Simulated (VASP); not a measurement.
# KF (Fm-3m) in VASP: a series of runs

Runs on KF. Level: PBEsol. Tasks: elastic constants.

Program: VASP 6.6.1. These are calculated values, not measurements. Logs are shortened: lines on timing, memory, paths and dates and some standing lists are left out, and cuts for length are marked.

### 1 The cell of the first run

The structure is cubic, space group Fm-3m (No. 225). The conventional cell has a = 4.890 Å, b = 4.890 Å, c = 4.890 Å, α = 90.00°, β = 90.00°, γ = 90.00°. K (site symmetry m-3m) has 6 F at 2.45 Å within 3.2 Å. F (site symmetry m-3m) has 6 K at 2.45 Å within 3.2 Å.

### 2 Elastic constants, PBEsol

INCAR

```
SYSTEM = KF
  PREC = Accurate
  ENCUT = 600
  EDIFF = 1E-8
  ISMEAR = 0
  SIGMA = 0.01
  LREAL = .FALSE.
  LASPH = .TRUE.
  NELM = 80
  ALGO = Normal
  ISIF = 3
  LWAVE = .FALSE.
  LCHARG = .FALSE.
  GGA = PS
  NBANDS = 15
  IBRION = 6
  NFREE = 2
  POTIM = 0.015
  NSW = 1
```

KPOINTS

```
Automatic mesh
0
G
  8 8 8
  0 0 0
```

POSCAR

```
KF
1.0
    0.0000000000      2.4451625073      2.4451625073
    2.4451625073      0.0000000000      2.4451625073
    2.4451625073      2.4451625073      0.0000000000
K F
1 1
Direct
    0.0000000000      0.0000000000      0.0000000000
    0.5000000000      0.5000000000      0.5000000000
```

Potentials or basis: VASP PAW PBE potentials, release 64 (K_sv, F).

The run is started by

```bash
$ cat potpaw_PBE.64/K_sv/POTCAR potpaw_PBE.64/F/POTCAR > POTCAR
$ mpirun -np 1 vasp_std > vasp.out
```

OUTCAR:

```text
SYSTEM = KF
   PREC = Accurate
   ENCUT = 600
   EDIFF = 1E-8
   ISMEAR = 0
   LREAL = .FALSE.
   LASPH = .TRUE.
   NELM = 80
   ISIF = 3
   GGA = PS
   IBRION = 6
   NFREE = 2
   POTIM = 0.015
   NSW = 1

 ion  position               nearest neighbor table
   1  0.000  0.000  0.000-   2 2.45   2 2.45   2 2.45   2 2.45   2 2.45   2 2.45
   2  0.500  0.500  0.500-   1 2.45   1 2.45   1 2.45   1 2.45   1 2.45   1 2.45

  LATTYP: Found a face centered cubic cell.
 ALAT       =     4.8903250146

  Lattice vectors:

 A1 = (   0.0000000000,   2.4451625073,   2.4451625073)
 A2 = (   2.4451625073,   0.0000000000,   2.4451625073)
 A3 = (   2.4451625073,   2.4451625073,   0.0000000000)

Analysis of symmetry for initial positions (statically):
=====================================================================
 Subroutine PRICEL returns:
 Original cell was already a primitive cell.

 Routine SETGRP: Setting up the symmetry group for a
 face centered cubic supercell.

 Subroutine GETGRP returns: Found 48 space group operations
 (whereof 48 operations were pure point group operations)
 out of a pool of 48 trial point group operations.

The static configuration has the point symmetry O_h .

Analysis of symmetry for dynamics (positions and initial velocities):
=====================================================================
 Subroutine PRICEL returns:
 Original cell was already a primitive cell.

 Routine SETGRP: Setting up the symmetry group for a
 face centered cubic supercell.

 Subroutine GETGRP returns: Found 48 space group operations
 (whereof 48 operations were pure point group operations)
 out of a pool of 48 trial point group operations.

The dynamic configuration has the point symmetry O_h .

 Subroutine INISYM returns: Found 48 space group operations
 (whereof 48 operations are pure point group operations),
 and found     1 'primitive' translations

----------------------------------------------------------------------------------------

[... 768 lines left out ...]
  ext. energy  EPLUGINS =         0.00000000
  ---------------------------------------------------
  free energy    TOTEN  =        -8.20050520 eV

  energy without entropy =       -8.20050520  energy(sigma->0) =       -8.20050520

 E-fermi :  -1.8490     XC(G=0):  -9.9633

 val. band max:       -1.9469814763   @ k =   0.0000   0.5000   0.5000
 cond. band min:       5.5749383962   @ k =   0.0000   0.0000   0.0000
 fundamental gap:      7.5219198725
 Fermi energy:        -1.8490388878

 k-point     1 :       0.0000    0.0000    0.0000
  band No.  band energies     occupation
      1     -27.4408      2.00000
      2     -20.6599      2.00000
      3     -10.4083      2.00000
      4     -10.4081      2.00000
      5     -10.4081      2.00000
      6      -2.0170      2.00000
      7      -2.0170      2.00000
      8      -2.0166      2.00000
      9       5.5749      0.00000
     10       9.2280      0.00000
     11       9.2285      0.00000
     12       9.2285      0.00000
     13      11.3255      0.00000
     14      11.3266      0.00000
[... 444 lines left out ...]
  FREE ENERGIE OF THE ION-ELECTRON SYSTEM (eV)
  ---------------------------------------------------
  free  energy   TOTEN  =        -8.2005051985 eV

  energy  without entropy=       -8.2005051985  energy(sigma->0) =       -8.20050520

 INTERNAL STRAIN TENSORS FROM STRAINED CELLS
 ============================================

 INTERNAL STRAIN TENSOR FOR ION    1 for displacements in x,y,z  (eV/Angst):
          X           Y           Z          XY          YZ          ZX
  --------------------------------------------------------------------------------
  x    -0.00000     0.00000     0.00000     0.00000     0.00000    -0.00000
  y    -0.00000     0.00000     0.00000     0.00000     0.00000    -0.00000
  z     0.00000     0.00000    -0.00000    -0.00000    -0.00000    -0.00000

 INTERNAL STRAIN TENSORS FROM DISPLACED ATOMS
 ============================================

 INTERNAL STRAIN TENSOR FOR ION    1 for displacements in x,y,z  (eV/Angst):
          X           Y           Z          XY          YZ          ZX
  --------------------------------------------------------------------------------
  x     0.00000     0.00000     0.00000     0.00000     0.00000     0.00000
  y     0.00000     0.00000     0.00000     0.00000     0.00000     0.00000
  z     0.00000     0.00000     0.00000     0.00000     0.00000     0.00000

 INTERNAL STRAIN TENSOR FOR ION    2 for displacements in x,y,z  (eV/Angst):
          X           Y           Z          XY          YZ          ZX
  --------------------------------------------------------------------------------
  x     0.00000     0.00000     0.00000     0.00000     0.00000     0.00000
  y     0.00000     0.00000     0.00000     0.00000     0.00000     0.00000
  z     0.00000     0.00000     0.00000     0.00000     0.00000     0.00000

 Eigenvectors and eigenvalues of the dynamical matrix
 ----------------------------------------------------

   1 f  =    9.393144 THz    59.018866 2PiTHz  313.321565 cm-1    38.846906 meV
             X         Y         Z           dx          dy          dz
      0.000000  0.000000  0.000000     0.000000    0.000000   -0.570529
      2.445163  2.445163  2.445163     0.000000    0.000000    0.821277
[... 21 lines left out ...]
   6 f/i=    0.015096 THz     0.094854 2PiTHz    0.503563 cm-1     0.062434 meV
             X         Y         Z           dx          dy          dz
      0.000000  0.000000  0.000000     0.816415    0.078240   -0.042910
      2.445163  2.445163  2.445163     0.567151    0.054352   -0.029809

--------------------------------------------------------------------------------------------------------

 ELASTIC MODULI CONTR FROM IONIC RELAXATION (kBar)
 Direction    XX          YY          ZZ          XY          YZ          ZX
 --------------------------------------------------------------------------------
 XX           0.0000      0.0000      0.0000      0.0000      0.0000      0.0000
 YY           0.0000      0.0000      0.0000      0.0000      0.0000      0.0000
 ZZ           0.0000      0.0000      0.0000      0.0000      0.0000      0.0000
 XY           0.0000      0.0000      0.0000      0.0000      0.0000      0.0000
 YZ           0.0000      0.0000      0.0000      0.0000      0.0000      0.0000
 ZX           0.0000      0.0000      0.0000      0.0000      0.0000      0.0000
 --------------------------------------------------------------------------------

 TOTAL ELASTIC MODULI (kBar)
 Direction    XX          YY          ZZ          XY          YZ          ZX
 --------------------------------------------------------------------------------
 XX        2147.9937    216.5644    216.5644      0.0000     -0.0000     -0.0000
 YY         216.5644   2147.9937    216.5644      0.0000      0.0000      0.0000
 ZZ         216.5644    216.5644   2147.9937     -0.0000     -0.0000     -0.0000
 XY           0.0000      0.0000     -0.0000     35.5176     -0.0000     -0.0000
 YZ          -0.0000      0.0000     -0.0000     -0.0000     35.5176      0.0000
 ZX          -0.0000      0.0000     -0.0000     -0.0000      0.0000     35.5176
 --------------------------------------------------------------------------------
```

OSZICAR:

```text
N       E                     dE             d eps       ncg     rms          rms(c)
DAV:   1     0.124365547497E+03    0.12437E+03   -0.94959E+03   870   0.122E+03
DAV:   2    -0.421588222446E+01   -0.12858E+03   -0.11583E+03  1136   0.305E+02
[... 205 lines left out ...]
DAV:   2    -0.820083066211E+01   -0.50441E-02   -0.54687E-02  2239   0.164E+00    0.100E-01
DAV:   3    -0.820057237322E+01    0.25829E-03   -0.40660E-04  2118   0.186E-01    0.505E-02
DAV:   4    -0.820049920191E+01    0.73171E-04   -0.25970E-04  2141   0.159E-01    0.133E-02
DAV:   5    -0.820050518400E+01   -0.59821E-05   -0.46803E-05  1924   0.462E-02    0.109E-02
DAV:   6    -0.820050541773E+01   -0.23373E-06   -0.19070E-06  2225   0.165E-02    0.437E-03
DAV:   7    -0.820050519321E+01    0.22452E-06   -0.94330E-07  2050   0.872E-03    0.912E-04
DAV:   8    -0.820050519846E+01   -0.52455E-08   -0.26564E-08  2309   0.171E-03
  17 F= -.82005052E+01 E0= -.82005052E+01  d E =-.400213E-46
```

Wall time 9.3 min (1 thread of Intel Xeon Platinum 8488C (Sapphire Rapids), shared host); peak memory 0.27 GiB.

Results:

```
Elastic constants C11, C12, C44                         : 230, 37, 4 GPa
Voigt bulk modulus                                      : 102 GPa
Highest phonon frequency at Γ, LO-TO splitting left out : 313 cm⁻¹
```

Phonon frequencies in cm⁻¹ (negative: imaginary):
| q point | frequencies |
| --- | --- |
| (0.000, 0.000, 0.000) | -1 -1 -1 313 313 313 |

Elastic tensor in Voigt notation (GPa, in the Cartesian axes of the cell as first typed):
```
230  37  37   0   0   0
 37 230  37   0   0   0
 37  37 230   0   0   0
  0   0   0   4   0   0
  0   0   0   0   4   0
  0   0   0   0   0   4
```

Clamped-ion elastic tensor (GPa):
```
230  37  37   0   0   0
 37 230  37   0   0   0
 37  37 230   0   0   0
  0   0   0   4   0   0
  0   0   0   0   4   0
  0   0   0   0   0   4
```

Note on the elastic constants: the cell is under a pressure of 15.5 GPa, the mean of the first three numbers on the first "in kB" line of OUTCAR. By the convention of its IBRION = 6 tables, VASP leaves the pressure out of the nine constants of the upper-left block (C11, C12, …, C33). The slopes of stress against strain, which give the moduli and decide stability, include it. So 15.5 GPa was added to those nine, and the others, such as C44, are unchanged. That makes C11 230 GPa in place of 215, and the Voigt bulk modulus 102 GPa in place of 86. The table in the OUTCAR excerpt is as VASP printed it.

Caveat: the cell is under stress, which shifts elastic constants; the PAW data sets were made with another functional, which shifts forces and pressure a little.

### 3 Elastic constants, PBEsol

This run uses another cell than the first one, of 15.47 Å³/atom.

INCAR

```
SYSTEM = KF
  ALGO = Normal
  EDIFF = 1E-8
  ENCUT = 600
  GGA = PS
  IBRION = 6
  ISIF = 3
  ISMEAR = 0
  LASPH = .TRUE.
  LCHARG = .TRUE.
  LREAL = .FALSE.
  LWAVE = .FALSE.
  NBANDS = 15
  NELM = 80
  NFREE = 2
  NSW = 1
  POTIM = 0.015
  PREC = Accurate
  SIGMA = 0.01
```

KPOINTS

```
k-points
0
G
  8 8 8
  0 0 0
```

POSCAR

```
KF
1.0
    0.0000000000      2.4918027846      2.4918027846
    2.4918027846      0.0000000000      2.4918027846
    2.4918027846      2.4918027846      0.0000000000
K F
1 1
Direct
    0.0000000000      0.0000000000      0.0000000000
    0.5000000000      0.5000000000      0.5000000000
```

Potentials or basis: VASP PAW PBE potentials, release 64 (K_sv, F).

The run is started by

```bash
$ cat potpaw_PBE.64/K_sv/POTCAR potpaw_PBE.64/F/POTCAR > POTCAR
$ mpirun -np 1 vasp_std > vasp.out
```

Run time: 7.6 min. Hardware: 1 thread of Intel Xeon Platinum 8488C (Sapphire Rapids), shared host; peak memory 0.28 GiB.

Results (log left out):

| Property | Result |
| --- | --- |
| Elastic constants C11, C12, C44 | 180, 30, 7 GPa |
| Voigt bulk modulus | 80 GPa |
| Highest phonon frequency at Γ, LO-TO splitting left out | 280 cm⁻¹ |

Phonon frequencies in cm⁻¹ (negative: imaginary):
| q point | frequencies |
| --- | --- |
| (0.000, 0.000, 0.000) | 0 0 0 280 280 280 |

Elastic tensor in Voigt notation (GPa, in the Cartesian axes of the cell as first typed):
```
180  30  30   0   0   0
 30 180  30   0   0   0
 30  30 180   0   0   0
  0   0   0   7   0   0
  0   0   0   0   7   0
  0   0   0   0   0   7
```

Clamped-ion elastic tensor (GPa):
```
180  30  30   0   0   0
 30 180  30   0   0   0
 30  30 180   0   0   0
  0   0   0   7   0   0
  0   0   0   0   7   0
  0   0   0   0   0   7
```

Note on the elastic constants: here the cell is under a pressure of 10.3 GPa, so 10.3 GPa was added to the nine constants of the upper-left block (C11, C12, …, C33). That makes C11 180 GPa in place of 170, and the Voigt bulk modulus 80 GPa in place of 70.

Caveat: the cell is under stress, which shifts elastic constants; the PAW data sets were made with another functional, which shifts forces and pressure a little.

### 4 Elastic constants, PBEsol

This run uses another cell than the first one, of 16.13 Å³/atom.

INCAR, as its differences from that of step 3:

```diff
@@ -9,7 +9,6 @@
   LASPH = .TRUE.
-  LCHARG = .TRUE.
+  LCHARG = .FALSE.
   LREAL = .FALSE.
   LWAVE = .FALSE.
-  NBANDS = 15
-  NELM = 80
+  NELM = 100
   NFREE = 2
```

KPOINTS is that of step 3.

POSCAR

```
KF
1.0
    0.0000000000      2.5267279454      2.5267279454
    2.5267279454      0.0000000000      2.5267279454
    2.5267279454      2.5267279454      0.0000000000
K F
1 1
Direct
    0.0000000000      0.0000000000      0.0000000000
    0.5000000000      0.5000000000      0.5000000000
```

The run is started by

```bash
$ cat potpaw_PBE.64/K_sv/POTCAR potpaw_PBE.64/F/POTCAR > POTCAR
$ mpirun -np 1 vasp_std > vasp.out
```

Run time: 8.1 min. Hardware: 1 thread of Intel Xeon Platinum 8488C (Sapphire Rapids), shared host; peak memory 0.28 GiB.

The run converged. Its results:

- Elastic constants C11, C12, C44: 149, 25, 9 GPa
- Voigt bulk modulus: 67 GPa
- Highest phonon frequency at Γ, LO-TO splitting left out: 257 cm⁻¹

Phonon frequencies in cm⁻¹ (negative: imaginary):
| q point | frequencies |
| --- | --- |
| (0.000, 0.000, 0.000) | 0 0 0 257 257 257 |

Elastic tensor in Voigt notation (GPa, in the Cartesian axes of the cell as first typed):
```
149  25  25   0   0   0
 25 149  25   0   0   0
 25  25 149   0   0   0
  0   0   0   9   0   0
  0   0   0   0   9   0
  0   0   0   0   0   9
```

Clamped-ion elastic tensor (GPa):
```
149  25  25   0   0   0
 25 149  25   0   0   0
 25  25 149   0   0   0
  0   0   0   9   0   0
  0   0   0   0   9   0
  0   0   0   0   0   9
```

Note on the elastic constants: here the cell is under a pressure of 7.2 GPa, so 7.2 GPa was added to the nine constants of the upper-left block (C11, C12, …, C33). That makes C11 149 GPa in place of 142, and the Voigt bulk modulus 67 GPa in place of 59.

Caveat: the cell is under stress, which shifts elastic constants; the PAW data sets were made with another functional, which shifts forces and pressure a little.

### 5 Elastic constants, PBEsol

This run uses another cell than the first one, of 16.98 Å³/atom.

INCAR

```
SYSTEM = KF
ALGO = Normal ; EDIFF = 1E-8
ENCUT = 600 ; GGA = PS
IBRION = 6 ; ISIF = 3
ISMEAR = 0 ; LASPH = .TRUE.
LCHARG = .FALSE. ; LREAL = .FALSE.
LWAVE = .FALSE. ; NELM = 60
NFREE = 2 ; NSW = 1
POTIM = 0.015 ; PREC = Accurate
SIGMA = 0.01
```

KPOINTS is that of step 4.

POSCAR

```
KF
1.0
    0.0000000000      2.5704363470      2.5704363470
    2.5704363470      0.0000000000      2.5704363470
    2.5704363470      2.5704363470      0.0000000000
K F
1 1
Direct
    0.0000000000      0.0000000000      0.0000000000
    0.5000000000      0.5000000000      0.5000000000
```

The run is started by

```bash
$ cat potpaw_PBE.64/K_sv/POTCAR potpaw_PBE.64/F/POTCAR > POTCAR
$ mpirun -np 1 vasp_std > vasp.out
```

Wall time 8.1 min (1 thread of Intel Xeon Platinum 8488C (Sapphire Rapids), shared host); peak memory 0.28 GiB.

Results (log left out):

```yaml
Elastic_constants_C11_C12_C44: 117, 21, 11 GPa
Voigt_bulk_modulus: 53 GPa
Highest_phonon_frequency_at_Γ_LO-TO_splitting_left_out: 231 cm⁻¹
```

Phonon frequencies in cm⁻¹ (negative: imaginary):
| q point | frequencies |
| --- | --- |
| (0.000, 0.000, 0.000) | 0 0 0 231 231 231 |

Elastic tensor in Voigt notation (GPa, in the Cartesian axes of the cell as first typed):
```
117  21  21   0   0   0
 21 117  21   0   0   0
 21  21 117   0   0   0
  0   0   0  11   0   0
  0   0   0   0  11   0
  0   0   0   0   0  11
```

Clamped-ion elastic tensor (GPa):
```
117  21  21   0   0   0
 21 117  21   0   0   0
 21  21 117   0   0   0
  0   0   0  11   0   0
  0   0   0   0  11   0
  0   0   0   0   0  11
```

Note on the elastic constants: here the cell is under a pressure of 4.2 GPa, so 4.2 GPa was added to the nine constants of the upper-left block (C11, C12, …, C33). That makes C11 117 GPa in place of 113, and the Voigt bulk modulus 53 GPa in place of 49.

Caveat: the cell is under stress, which shifts elastic constants; the PAW data sets were made with another functional, which shifts forces and pressure a little.

### 6 Elastic constants, PBEsol

This run uses another cell than the first one, of 17.72 Å³/atom.

INCAR

```
PREC = Accurate
ENCUT = 600
EDIFF = 1E-8
ISMEAR = 0
SIGMA = 0.01
LREAL = False
LASPH = True
NELM = 100
ALGO = Normal
ISIF = 3
LWAVE = False
LCHARG = False
GGA = PS
IBRION = 6
NFREE = 2
POTIM = 0.015
NSW = 1
```

KPOINTS

```
Automatic mesh
0
Gamma
  8 8 8
```

POSCAR

```
KF
1.0
    0.0000000000      2.6072367928      2.6072367928
    2.6072367928      0.0000000000      2.6072367928
    2.6072367928      2.6072367928      0.0000000000
K F
1 1
Direct
    0.0000000000      0.0000000000      0.0000000000
    0.5000000000      0.5000000000      0.5000000000
```

Potentials or basis: VASP PAW PBE potentials, release 64 (K_sv, F).

The run is started by

```bash
$ cat potpaw_PBE.64/K_sv/POTCAR potpaw_PBE.64/F/POTCAR > POTCAR
$ mpirun -np 1 vasp_std > vasp.out
```

Wall time 8.6 min (1 thread of Intel Xeon Platinum 8488C (Sapphire Rapids), shared host); peak memory 0.28 GiB.

The run converged. Its results:

```
Elastic constants C11, C12, C44                         : 95, 18, 12 GPa
Voigt bulk modulus                                      : 43 GPa
Highest phonon frequency at Γ, LO-TO splitting left out : 210 cm⁻¹
```

Phonon frequencies in cm⁻¹ (negative: imaginary):
```csv
q point,frequencies
"(0.000, 0.000, 0.000)",-1 -1 -1 210 210 210
```

Elastic tensor in Voigt notation (GPa, in the Cartesian axes of the cell as first typed):
```
95 18 18  0  0  0
18 95 18  0  0  0
18 18 95  0  0  0
 0  0  0 12  0  0
 0  0  0  0 12  0
 0  0  0  0  0 12
```

Clamped-ion elastic tensor (GPa):
```
95 18 18  0  0  0
18 95 18  0  0  0
18 18 95  0  0  0
 0  0  0 12  0  0
 0  0  0  0 12  0
 0  0  0  0  0 12
```

Note on the elastic constants: here the cell is under a pressure of 2.1 GPa, so 2.1 GPa was added to the nine constants of the upper-left block (C11, C12, …, C33). That makes C11 95 GPa in place of 93, and the Voigt bulk modulus 43 GPa in place of 41.

Caveat: the cell is under stress, which shifts elastic constants; the PAW data sets were made with another functional, which shifts forces and pressure a little.
